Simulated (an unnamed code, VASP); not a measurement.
**Two plane-wave programs on Al4Cu**

```
Al Cu
1.0
    -1.41658    1.41658    9.55633
     1.41658   -1.41658    9.55633
     1.41658    1.41658   -9.55633
Al Cu
4 1
Direct
  0.58803 0.58803 0.00000
  0.19607 0.19607 0.00000
  0.80393 0.80393 0.00000
  0.41197 0.41197 0.00000
  0.00000 0.00000 0.00000
```

Alike in both runs: functional PBE; k mesh 18 × 18 × 18; occupations gaussian, width 0.1 eV; no spin polarisation.

The unnamed code relaxed the structure, and its values are those at the end. VASP's run is a single point on that final structure, the one shown.

|  | VASP | unnamed code |
| --- | --- | --- |
| version | VASP 6.6.1 | unnamed code |
| potentials or method | VASP PAW PBE potentials, release 64 (Al, Cu) | scalar-relativistic, plane waves, PAW |
| plane-wave cutoff (eV) | 590 | 420 |
| valence electrons in the cell | 23 | 31 |

VASP gave:

```
gap on the k mesh at the Fermi level (eV) : none
pressure (GPa)                            : 0.1
rms of the force components (eV/Å)        : 0.005
```

**Question.** What did the unnamed code give for the same quantities?

**Answer.** gap on the k mesh at the Fermi level (eV): none; pressure (GPa): 0.0; rms of the force components (eV/Å): 0.003.

A gap of «none» marks a metal or a gap that the smearing closes. VASP's potentials hold 23 valence electrons a cell and the unnamed code's 31, so a difference there can come from the potentials and not from the codes.

Run times:

|  | unnamed code | VASP |
| --- | --- | --- |
| wall time | 193 s | not given |
| run on | 1 thread | 8 cores (one MPI rank each) |
| processor | Intel Xeon at 2.7 GHz | Intel Xeon 6975P-C (Granite Rapids) |
| launch command | `dft run input.yaml --threads 1 --pin off --max-ram 2560MiB --backend cpu --events-out ev --progress --plain --runs-dir out` | `mpirun -np 8 vasp_std > vasp.out` |

Each time is that of a single run on a shared host, so it is rough. The unnamed code's time covers its whole relaxation, of 4 steps. The unnamed code was a development build.
